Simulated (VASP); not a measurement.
# ScHO2 (P1) in VASP: further runs

The runs below take ScHO2 through single point, with PBEsol.

Everything below comes from runs of VASP 6.6.1. Logs are shortened: lines on timing, memory, paths and dates and some standing lists are left out, and cuts for length are marked.

### 1 The cell of the first run

The typed cell holds 4 atoms: a = 4.900 Å, b = 4.900 Å, c = 4.900 Å, α = 38.52°, β = 38.52°, γ = 38.52°.

### 2 Single point, PBEsol (atom 2 (H) moved by (-0.300, +0.150) A along [1 1 0] and z)

The input, INCAR:

```
SYSTEM = ScHO2
ALGO     = Normal         ! electronic algorithm
EDIFF    = 1E-6           ! SCF threshold, eV
ENCUT    = 520            ! plane-wave cutoff, eV
GGA      = PS             ! functional
ISIF     = 2              ! what is computed and relaxed
ISMEAR   = 0              ! smearing method
LASPH    = .True.         ! aspherical terms in the spheres
LCHARG   = .True.         ! write CHGCAR
LELF     = .True.         ! ELF
LREAL    = .False.        ! projectors in reciprocal space
LVHAR    = .True.       
LWAVE    = .False.        ! write WAVECAR
NBANDS   = 20             ! bands
NELM     = 100            ! most SCF steps
PREC     = Accurate       ! precision mode
SIGMA    = 0.05           ! smearing width, eV
```

The input, KPOINTS:

```
k-points
0
Gamma
  9 9 9
  0 0 0
```

The input, POSCAR:

```
ScHO2
1.0
    1.6165890435      0.9333381194      4.5309241552
   -1.6165890435      0.9333381194      4.5309241552
    0.0000000000     -1.8666762389      4.5309241552
Sc H O
1 1 2
Direct
    0.0000000000      0.0000000000      0.0000000000
    0.4075437542      0.5387657461      0.5867963287
    0.5897010000      0.5897010000      0.5897010000
    0.4102990000      0.4102990000      0.4102990000
```

Potentials or basis: VASP PAW PBE potentials, release 64 (Sc_sv, H, O).

On the command line:

```sh
> cat potpaw_PBE.64/Sc_sv/POTCAR potpaw_PBE.64/H/POTCAR potpaw_PBE.64/O/POTCAR > POTCAR
> mpirun -np 1 vasp_std > vasp.out
```

OUTCAR:

```text
SYSTEM = ScHO2
   EDIFF = 1E-6
   ENCUT = 520
   GGA = PS
   ISIF = 2
   ISMEAR = 0
   LASPH = .True.
   LREAL = .False.
   NELM = 100
   PREC = Accurate

 ion  position               nearest neighbor table
   1  0.000  0.000  0.000-   3 2.14   4 2.14   3 2.14   3 2.14   4 2.14   4 2.14
   2  0.408  0.539  0.587-   3 1.11   4 1.40
   3  0.590  0.590  0.590-   2 1.11   1 2.14   1 2.14   1 2.14
   4  0.410  0.410  0.410-   2 1.40   1 2.14   1 2.14   1 2.14

  LATTYP: Found a trigonal (rhomboedric) cell.
 ALAT       =     4.9003830341
 COS(alpha) =     0.7823447222

  Lattice vectors:

 A1 = (   1.6165890435,   0.9333381194,   4.5309241552)
 A2 = (  -1.6165890435,   0.9333381194,   4.5309241552)
 A3 = (   0.0000000000,  -1.8666762389,   4.5309241552)

Analysis of symmetry for initial positions (statically):
=====================================================================
 Subroutine PRICEL returns:
 Original cell was already a primitive cell.

 Routine SETGRP: Setting up the symmetry group for a
 trigonal (rhombohedral) supercell.

 Subroutine GETGRP returns: Found  1 space group operations
 (whereof  1 operations were pure point group operations)
 out of a pool of 12 trial point group operations.

The static configuration has the point symmetry C_1 .

Analysis of symmetry for dynamics (positions and initial velocities):
=====================================================================
 Subroutine PRICEL returns:
 Original cell was already a primitive cell.

 Routine SETGRP: Setting up the symmetry group for a
 trigonal (rhombohedral) supercell.

 Subroutine GETGRP returns: Found  1 space group operations
 (whereof  1 operations were pure point group operations)
 out of a pool of 12 trial point group operations.

The dynamic configuration has the point symmetry C_1 .

 Subroutine INISYM returns: Found  1 space group operations
 (whereof  1 operations are pure point group operations),
 and found     1 'primitive' translations

----------------------------------------------------------------------------------------

                                     Primitive cell

  volume of cell :      41.0182

  direct lattice vectors                    reciprocal lattice vectors
     1.616589044  0.933338119  4.530924155     0.309293201  0.178570513  0.073568509
[... 89 lines left out ...]
   NELM   =    100;   NELMIN=  2; NELMDL= -5     # of ELM steps
   EDIFF  = 0.1E-05   stopping-criterion for ELM
   LREAL  =      F    real-space projection
   EDIFFG = 0.1E-04   stopping-criterion for IOM
   NSW    =      0    number of steps for IOM
   IBRION =     -1    ionic relax: 0-MD 1-quasi-New 2-CG
   NFREE  =      0    steps in history (QN), initial steepest desc. (CG)
   ISIF   =      2    stress and relaxation
   ISYM   =      2    0-nonsym 1-usesym 2-fastsym
   POTIM  = 0.5000    time-step for ionic-motion
   TEBEG  =    0.0;   TEEND  =   0.0 temperature during run
   PSTRESS=    0.0 pullay stress
   NELECT =      24.0000    total number of electrons
   NUPDOWN=      -1.0000    fix difference up-down
   EMIN   =  10.00;   EMAX   =-10.00  energy-range for DOS
   EFERMI =   0.00;   METHOD = LEGACY
   ISMEAR =     0;   SIGMA  =   0.05  broadening in eV -4-tet -1-fermi 0-gaus
   EFERMI_NEDOS =   21; number of points for ismear=-14 and -15
   IALGO  =     38    algorithm
   IMIX   =      4    mixing-type and parameters
     AMIX     =   0.40;   BMIX     =  1.00
     AMIX_MAG =   1.60;   BMIX_MAG =  1.00
  volume/ion in A,a.u.               =      10.25        69.20
  Fermi-wavevector in a.u.,A,eV,Ry     =   1.369261  2.587529 25.509246  1.874877
  Thomas-Fermi vector in A             =   2.495152
   LORBIT       =      0    0 simple, 1 ext, 2 COOP (PROOUT), +10 PAW based schemes
   GGA     = PS    functional components
   LHFCALC =     F    Hartree Fock is set to
   AEXX    =    0.0000 exact exchange contribution
   IVDW    =     0    specifies the selected vdW correction
   LEPSILON=     F    determine dielectric tensor
   LRPA    =     F    only Hartree local field effects (RPA)
 non-spin polarized calculation
 Gauss-broadening in eV      SIGMA  =   0.05
  energy-cutoff  :      520.00
  volume of cell :       41.02
 maximum number of plane-waves:      1122
   NGX = 19   NGY = 19   NGZ = 19

 number of electron      24.0000002 magnetization

 Free energy of the ion-electron system (eV)
  ---------------------------------------------------
  ext. energy  EPLUGINS =         0.00000000
  ---------------------------------------------------
  free energy    TOTEN  =       -30.64012117 eV

  energy without entropy =      -30.64012117  energy(sigma->0) =      -30.64012117

 E-fermi :   1.7805     XC(G=0): -10.4105

 val. band max:        1.4025999096   @ k =  -0.1111   0.1111   0.0000
 cond. band min:       5.2365690614   @ k =  -0.0000   0.4444   0.4444
 fundamental gap:      3.8339691518
 Fermi energy:         1.7804628771

 k-point     1 :       0.0000    0.0000    0.0000
  band No.  band energies     occupation
      1     -45.8720      2.00000
      2     -24.7438      2.00000
      3     -24.3937      2.00000
      4     -24.3872      2.00000
      5     -16.4344      2.00000
      6     -13.9034      2.00000
[... 541 lines left out ...]
     19      13.6183      0.00000
     20      14.6660      0.00000

 [... further k-points ...]

------------------------ aborting loop because EDIFF is reached ----------------------------------------

  FORCE on cell =-STRESS in cart. coord.  units (eV):
  Direction    XX          YY          ZZ          XY          YZ          ZX
  --------------------------------------------------------------------------------------
  -------------------------------------------------------------------------------------
  Total       -1.4188388     -1.4748911     -0.6342489     -0.2744348     -0.2282486     -0.2930551
  in kB      -55.4200562    -57.6094692    -24.7738583    -10.7194655     -8.9154239    -11.4467772
  external PRESSURE =     -45.9344612 kB  Pullay stress =       0.0000000 kB

 VOLUME and BASIS-vectors are now :
 -----------------------------------------------------------------------------
  energy-cutoff  :      520.00
  volume of cell :       41.02
      direct lattice vectors                 reciprocal lattice vectors
     1.616589044  0.933338119  4.530924155     0.309293201  0.178570513  0.073568509
    -1.616589044  0.933338119  4.530924155    -0.309293201  0.178570513  0.073568509
     0.000000000 -1.866676239  4.530924155     0.000000000 -0.357141026  0.073568509

 POSITION                                       TOTAL-FORCE (eV/Angst)
 -----------------------------------------------------------------------------------
      0.00000      0.00000      0.00000        -0.061167     -0.047103      1.112703
     -0.21213     -0.21213      6.94639         1.017534      1.008994      0.077131
      0.00000     -0.00000      8.01567        -0.547705     -0.553064     -0.241219
      0.00000     -0.00000      5.57710        -0.408662     -0.408827     -0.948615
 -----------------------------------------------------------------------------------
    total drift:                                0.000010      0.000001      0.000352

  FREE ENERGIE OF THE ION-ELECTRON SYSTEM (eV)
  ---------------------------------------------------
  free  energy   TOTEN  =       -30.6401211676 eV

  energy  without entropy=      -30.6401211676  energy(sigma->0) =      -30.64012117
```

Run time: 3.4 min. Hardware: 1 thread of Intel Xeon 6975P-C (Granite Rapids), shared host; peak memory 0.42 GiB.

What came out:

| Property | Result |
| --- | --- |
| Free energy | -30.6401 eV |
| Pressure | -4.6 GPa |
| Largest force | 1.435 eV/Å |
| Band gap on the k mesh | 3.83 eV (least direct gap 4.27 eV) |

Forces on the atoms (eV/Å):
```
Sc  -0.061 -0.047  1.113
H    1.018  1.009  0.077
O   -0.548 -0.553 -0.241
O   -0.409 -0.409 -0.949
```

Caveat: the cell differs from its parent crystal (atom 2 (H) moved by (-0.300, +0.150) A along [1 1 0] and z); the cell stands under tension; the PAW data sets were made with another functional, which shifts forces and pressure a little.

(Part 1 of 3 ends here.)
